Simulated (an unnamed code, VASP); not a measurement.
**Two plane-wave programs on Na3ScAg**

File INCAR:

```
PREC     = Accurate       # precision mode
ENCUT    = 520            # plane-wave cutoff, eV
EDIFF    = 1E-6           # SCF threshold, eV
ISMEAR   = 0              # smearing method
SIGMA    = 0.1            # smearing width, eV
LREAL    = F              # projectors in reciprocal space
LASPH    = T              # aspherical terms in the spheres
NELM     = 150            # most SCF steps
ALGO     = Fast           # electronic algorithm
ISIF     = 2              # what is computed and relaxed
LWAVE    = F              # write WAVECAR
LCHARG   = F              # write CHGCAR
ISPIN    = 2              # spin polarisation
MAGMOM   = 0 0 0 1 0      # initial moments
LORBIT   = 11             # projections on sites
LMAXMIX  = 4              # l up to which the mixer works
GGA      = PE             # functional
NBANDS   = 34             # bands
```

Contents of KPOINTS:

```
Automatic mesh
0
Gamma
  4 4 4
```

The input POSCAR:

```
Na3ScAg
1.0
    5.4626870992      0.0000000000      0.0000000000
    0.0000000000      5.4626870992      0.0000000000
    0.0000000000      0.0000000000      5.4626870992
Na Sc Ag
3 1 1
Direct
    0.0000000000      0.5000000000      0.5000000000
    0.5000000000      0.0000000000      0.5000000000
    0.5000000000      0.5000000000      0.0000000000
    0.0000000000      0.0000000000      0.0000000000
    0.5000000000      0.5000000000      0.5000000000
```

Input for the unnamed code:

```yaml
crystal:
  lattice:
    - [5.4626870992, 0.0, 0.0]
    - [0.0, 5.4626870992, 0.0]
    - [0.0, 0.0, 5.4626870992]
  atoms:
    - { symbol: Na, position: [0.0, 0.5, 0.5] }
    - { symbol: Na, position: [0.5, 0.0, 0.5] }
    - { symbol: Na, position: [0.5, 0.5, 0.0] }
    - { symbol: Sc, position: [0.0, 0.0, 0.0], spin: 1.0 }
    - { symbol: Ag, position: [0.5, 0.5, 0.5] }
basis:
  ecutwfc: 420
kpoints:
  mp_grid: { grid: [4, 4, 4] }
hamiltonian:
  xc: pbe
scf:
  occupations: { method: gaussian, width: 0.1 }
  lower_state_search: "off"
output:
  forces: true
  stress: true
  eigenvalues: true
  populations: true
magnetization:
  spin_polarized: true
```

Change from the starting cell: species swapped into the KMgH3 type (Pm-3m, No. 221).

Alike in both runs: task single point; functional PBE; k mesh 4 × 4 × 4; occupations gaussian, width 0.1 eV; collinear spin.

```csv
,VASP,unnamed code
version,VASP 6.6.1,unnamed code
potentials or method,"VASP PAW PBE potentials, release 64 (Na_pv, Sc_sv, Ag)","scalar-relativistic, plane waves, PAW"
plane-wave cutoff (eV),520,420
valence electrons in the cell,43,57
```

|  | VASP | unnamed code | unnamed code less VASP |
| --- | --- | --- | --- |
| gap on the k mesh at the Fermi level (eV) | none | none | - |
| pressure (GPa) | 0.3 | 0.4 | +0.01 |
| net moment per atom (μB) | 0.19 | 0.19 | 0.000 |
| size of the moment on the site where the two differ most (μB) | 0.58 | 0.70 | +0.116 |

Site moments also hang on the region over which each program counts them. A gap of «none» marks a metal or a gap that the smearing closes. VASP's potentials hold 43 valence electrons a cell and the unnamed code's 57, so a difference there can come from the potentials and not from the codes.

How long it took:

- unnamed code: 11 s of wall time on 1 thread of an Intel Xeon Platinum 8259CL (Skylake/Cascade Lake), started by `dft run input.yaml --threads 1 --pin off --max-ram 2048MiB --backend cpu --events-out ev --progress --plain --runs-dir out`.

Each time is that of a single run on a host shared with other jobs, which can slow it. A run may also have computed things that aren't shown. The unnamed code was a development build.
